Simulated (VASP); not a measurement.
# Ti3NiO8: single point with PBEsol+U

Crystal: Ti3NiO8.

```
CELL_PARAMETERS angstrom
4.59220 0.00000 0.00000
0.00000 4.59220 0.00000
0.00000 0.00000 5.91480
ATOMIC_POSITIONS crystal
Ni 0.00454 0.99720 0.00085
Ti 0.99077 0.01098 0.50086
Ti 0.49621 0.50551 0.24702
Ti 0.49626 0.50553 0.75486
O 0.30904 0.30354 0.00085
O 0.30909 0.30443 0.50084
O 0.19586 0.80592 0.24781
O 0.19586 0.80592 0.75388
O 0.69826 0.69272 0.00086
O 0.69736 0.69266 0.50084
O 0.81174 0.19000 0.24674
O 0.81174 0.18999 0.75497
```

```
Program                : VASP 6.6.1
Task                   : single point
Functional             : PBEsol
Potentials or basis    : VASP PAW PBE potentials, release 64 (Ni, Ti_sv, O)
Cutoff                 : 520 eV
k mesh                 : 4 × 4 × 3
Occupations            : gaussian, width 0.05 eV
Spin                   : no spin polarisation
Hubbard terms          : Ni d U = 5.0 eV
Dipole correction      : no
Further INCAR settings : ALGO = Normal; EDIFF = 1e-06; NBANDS = 59
```

The pressure is -8.5 GPa, the largest force is 0.923 eV/Å and the band gap on the k mesh is 0.05 eV (least direct gap 0.07 eV).

Forces on the atoms (eV/Å):
```
Ni   0.003 -0.003  0.001
Ti   0.045 -0.045  0.000
Ti  -0.005  0.006  0.368
Ti  -0.006  0.006 -0.369
O   -0.643 -0.663  0.000
O    0.079  0.077  0.001
O   -0.209  0.209 -0.348
O   -0.209  0.209  0.348
O    0.663  0.643  0.000
O   -0.078 -0.079  0.001
O    0.180 -0.180 -0.391
O    0.180 -0.179  0.390
```

Stress tensor (GPa, compression positive):
```
-8.09 -0.77  0.00
-0.77 -8.09  0.00
 0.00  0.00 -9.38
```

Levels at points of the mesh, in eV from the valence-band top:
```csv
k point,band 44,band 45,band 46,band 47,band 48,band 49,band 50,band 51
"(0.00, 0.00, 0.00)",-0.63,-0.28,-0.26,-0.17,0.25,1.15,2.48,2.87
"(0.50, 0.00, 0.00)",-0.92,-0.77,-0.57,-0.53,0.74,1.07,2.42,2.68
"(0.00, 0.50, 0.00)",-0.92,-0.77,-0.57,-0.53,0.74,1.07,2.42,2.68
"(0.50, 0.50, 0.00)",-0.90,-0.63,-0.46,-0.38,0.05,1.13,2.42,2.81
```

Eigenvalues of the final occupation matrices:
| site | spin | trace | eigenvalues |
| --- | --- | --- | --- |
| site 1 d | 1 | 4.12 | 0.58 0.58 0.98 0.99 0.99 |
| site 1 d | 2 | 4.12 | 0.58 0.58 0.98 0.99 0.99 |

It took 4.9 min on 1 thread of Intel Xeon 8259CL, with other jobs on the host, peak memory 0.32 GiB.

Caveat: the cell stands under tension; semilocal functionals underestimate gaps, and a narrow one can read as zero; the PAW data sets were made with another functional, which shifts forces and pressure a little; the run has no spin polarisation. A k mesh can miss the band edges.
